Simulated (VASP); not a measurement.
Crystal: K.

```
K
1.0
     4.86543   -2.90156    0.00000
     4.86543    2.90156    0.00000
    -2.71758    0.00000   12.59707
K
4
Cartesian
  0.2198 0.0000 1.2547
  6.7935 0.0000 11.3424
  3.2835 0.0000 7.5582
  3.7297 0.0000 5.0388
```

| Property | Result |
| --- | --- |
| Program | VASP 6.6.1 |
| Task | relaxation of cell and atoms |
| Functional | PBE |
| Potentials or basis | VASP PAW PBE potentials, release 64 (K_sv) |
| Cutoff | 600 eV |
| k mesh | 4 × 4 × 2 |
| Occupations | gaussian, width 0.1 eV |
| Spin | no spin polarisation |

At the start: pressure 1.0 GPa; volume 88.92 Å³/atom.

Question: Where does the relaxation end?

Answer: Over 12 steps the energy falls by 667.8 meV/atom and the volume is 75.29 Å³/atom (-15.3 %); space group C2/m (No. 12, to 0.1 Å) before and after.

The path:
```csv
step,energy change (eV),largest force (eV/Å),pressure (GPa),volume (Å³)
1,0.0000,2.5995,1.00,355.67
2,-1.6547,0.8038,-0.09,382.02
3,-1.9955,0.4972,-0.27,393.17
4,-2.3126,0.1664,-0.52,412.57
5,-2.3441,0.1161,-0.56,417.51
6,-2.3538,0.0950,-0.57,420.03
7,-2.4682,0.0889,-0.52,390.58
8,-2.6640,0.0544,-0.07,310.01
9,-2.6652,0.0489,0.02,301.36
10,-2.6655,0.0503,0.00,303.71
11,-2.6677,0.0474,0.00,303.09
12,-2.6714,0.0385,0.02,301.17
```

Final structure:
```
K
1.0
     3.94282   -2.34033    0.00913
     3.94282    2.34033    0.00913
    -2.19865    0.00000   16.31437
K
4
Direct
  0.06776 0.06776 0.12855
  0.93224 0.93224 0.87145
  0.50451 0.50451 0.62838
  0.49549 0.49549 0.37162
```

Caveat: the volume moved by over 15 % at a fixed basis, so the end points are rough.

Time and hardware: the PBE cell relaxation behind this (4 atoms in its input) took 13 min of wall time on one MPI rank of Intel Xeon 6975P-C (Granite Rapids). Launch command: `mpirun -np 1 vasp_std > vasp.out`. The host was shared with other jobs.
